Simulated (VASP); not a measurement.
# CdSe (R3m) in VASP: a series of runs, part 2 of 2

VASP 6.6.1. Earlier steps stand in the parts before.

**3. Single point, LDA (strained cell)**

INCAR

```
ALGO = Normal ; EDIFF = 1E-6
ENCUT = 500 ; GGA = CA
GGA_COMPAT = False ; ISIF = 2
ISMEAR = 0 ; LASPH = True
LCHARG = False ; LREAL = False
LWAVE = False ; NBANDS = 16
NELM = 120 ; PREC = Accurate
SIGMA = 0.02
```

KPOINTS

```
k-points
0
Gamma
  9 9 9
```

POSCAR

```
CdSe
1.0
   -0.0250339397      2.9865490059      2.9865490059
    2.9865490059     -0.0250339397      2.9865490059
    2.9865490059      2.9865490059     -0.0250339397
Cd Se
1 1
Direct
   -0.0009299811     -0.0009299811     -0.0009299811
    0.2509299811      0.2509299811      0.2509299811
```

Potentials or basis: VASP PAW LDA potentials, release 64 (Cd, Se).

On the command line:

```
cat potpaw_LDA.64/Cd/POTCAR potpaw_LDA.64/Se/POTCAR > POTCAR
mpirun -np 1 vasp_std > vasp.out
```

OUTCAR:

```text
EDIFF = 1E-6
   ENCUT = 500
   GGA = CA
   ISIF = 2
   ISMEAR = 0
   LASPH = True
   LREAL = False
   NELM = 120
   PREC = Accurate

 ion  position               nearest neighbor table
   1  0.999  0.999  0.999-   2 2.59   2 2.60   2 2.60   2 2.60
   2  0.251  0.251  0.251-   1 2.59   1 2.60   1 2.60   1 2.60

  LATTYP: Found a trigonal (rhomboedric) cell.
 ALAT       =     4.2236922979
 COS(alpha) =     0.4916005000

  Lattice vectors:

 A1 = (  -0.0250339397,   2.9865490059,   2.9865490059)
 A2 = (   2.9865490059,  -0.0250339397,   2.9865490059)
 A3 = (   2.9865490059,   2.9865490059,  -0.0250339397)

Analysis of symmetry for initial positions (statically):
=====================================================================
 Subroutine PRICEL returns:
 Original cell was already a primitive cell.

 Routine SETGRP: Setting up the symmetry group for a
 trigonal (rhombohedral) supercell.

 Subroutine GETGRP returns: Found  6 space group operations
 (whereof  6 operations were pure point group operations)
 out of a pool of 12 trial point group operations.

The static configuration has the point symmetry C_3v.

Analysis of symmetry for dynamics (positions and initial velocities):
=====================================================================
 Subroutine PRICEL returns:
 Original cell was already a primitive cell.

 Routine SETGRP: Setting up the symmetry group for a
 trigonal (rhombohedral) supercell.

 Subroutine GETGRP returns: Found  6 space group operations
 (whereof  6 operations were pure point group operations)
 out of a pool of 12 trial point group operations.

The dynamic configuration has the point symmetry C_3v.

 Subroutine INISYM returns: Found  6 space group operations
 (whereof  6 operations are pure point group operations),
[... 105 lines left out ...]
   TEBEG  =    0.0;   TEEND  =   0.0 temperature during run
   PSTRESS=    0.0 pullay stress
   NELECT =      18.0000    total number of electrons
   NUPDOWN=      -1.0000    fix difference up-down
   EMIN   =  10.00;   EMAX   =-10.00  energy-range for DOS
   EFERMI =   0.00;   METHOD = LEGACY
   ISMEAR =     0;   SIGMA  =   0.02  broadening in eV -4-tet -1-fermi 0-gaus
   EFERMI_NEDOS =   21; number of points for ismear=-14 and -15
   IALGO  =     38    algorithm
   IMIX   =      4    mixing-type and parameters
     AMIX     =   0.40;   BMIX     =  1.00
     AMIX_MAG =   1.60;   BMIX_MAG =  1.00
  volume/ion in A,a.u.               =      26.97       182.03
  Fermi-wavevector in a.u.,A,eV,Ry     =   1.135474  2.145735 17.542011  1.289301
  Thomas-Fermi vector in A             =   2.272179
   LORBIT       =      0    0 simple, 1 ext, 2 COOP (PROOUT), +10 PAW based schemes
   GGA     = CA    functional components
   LHFCALC =     F    Hartree Fock is set to
   AEXX    =    0.0000 exact exchange contribution
   IVDW    =     0    specifies the selected vdW correction
   LEPSILON=     F    determine dielectric tensor
   LRPA    =     F    only Hartree local field effects (RPA)
 non-spin polarized calculation
 Gauss-broadening in eV      SIGMA  =   0.02
  energy-cutoff  :      500.00
  volume of cell :       53.95
 maximum number of plane-waves:      1387
   NGX = 15   NGY = 15   NGZ = 15

 number of electron      17.9999996 magnetization

 Free energy of the ion-electron system (eV)
  ---------------------------------------------------
  ext. energy  EPLUGINS =         0.00000000
  ---------------------------------------------------
  free energy    TOTEN  =        -6.76012931 eV

  energy without entropy =       -6.76012931  energy(sigma->0) =       -6.76012931

 E-fermi :   1.3378     XC(G=0):  -9.4769

 val. band max:        1.2006599471   @ k =   0.0000   0.0000   0.0000
 cond. band min:       1.6113517342   @ k =   0.0000   0.0000   0.0000
 fundamental gap:      0.4106917871
 Fermi energy:         1.3378319508

 k-point     1 :       0.0000    0.0000    0.0000
  band No.  band energies     occupation
      1     -11.7281      2.00000
      2      -6.9464      2.00000
      3      -6.9464      2.00000
      4      -6.9380      2.00000
      5      -6.5172      2.00000
      6      -6.5172      2.00000
[... 433 lines left out ...]
      3      -6.6567      2.00000
      4      -6.6547      2.00000
      5      -6.4517      2.00000
      6      -6.1734      2.00000
[... 8 lines left out ...]
     15      13.5853      0.00000
     16      14.8778      0.00000

 [... further k-points ...]
[... 5 lines left out ...]
  --------------------------------------------------------------------------------------
  -------------------------------------------------------------------------------------
  Total        0.2602338      0.2602338      0.2602338      0.0668619      0.0668619      0.0668619
  in kB        7.7287455      7.7287455      7.7287455      1.9857469      1.9857469      1.9857469
  external PRESSURE =       7.7287455 kB  Pullay stress =       0.0000000 kB

 VOLUME and BASIS-vectors are now :
 -----------------------------------------------------------------------------
  energy-cutoff  :      500.00
  volume of cell :       53.95
      direct lattice vectors                 reciprocal lattice vectors
    -0.025033940  2.986549006  2.986549006    -0.165326884  0.166724406  0.166724406
     2.986549006 -0.025033940  2.986549006     0.166724406 -0.165326884  0.166724406
     2.986549006  2.986549006 -0.025033940     0.166724406  0.166724406 -0.165326884

 POSITION                                       TOTAL-FORCE (eV/Angst)
 -----------------------------------------------------------------------------------
      5.94253      5.94253      5.94253        -0.001305     -0.001305     -0.001305
      1.49255      1.49255      1.49255         0.001305      0.001305      0.001305
 -----------------------------------------------------------------------------------
    total drift:                               -0.000255     -0.000255     -0.000255

  FREE ENERGIE OF THE ION-ELECTRON SYSTEM (eV)
  ---------------------------------------------------
  free  energy   TOTEN  =        -6.7601293105 eV

  energy  without entropy=       -6.7601293105  energy(sigma->0) =       -6.76012931
```

stdout:

```text
POSCAR found type information on POSCAR CdSe
 POSCAR found :  2 types and       2 ions
 scaLAPACK will be used
 LDA part: xc-table for (Slater(with rela. corr.)+CA(PZ))
 , standard interpolation
 POSCAR, INCAR and KPOINTS ok, starting setup
 FFT: planning ... GRIDC
 FFT: planning ... GRID_SOFT
 FFT: planning ... GRID
 WAVECAR not read
 entering main loop
```

It took 81 s on 1 thread of Intel Xeon 8481C, shared host; peak memory 0.2 GiB.

Results:

* Free energy: -6.7601 eV
* Pressure: 0.8 GPa
* Band gap on the k mesh: 0.41 eV

Forces in eV/Å, atoms in the order of the input:
```
Cd  -0.001 -0.001 -0.001
Se   0.001  0.001  0.001
```

Caveat: the cell differs from its parent crystal (strained cell); semilocal functionals underestimate gaps, and a narrow one can read as zero.
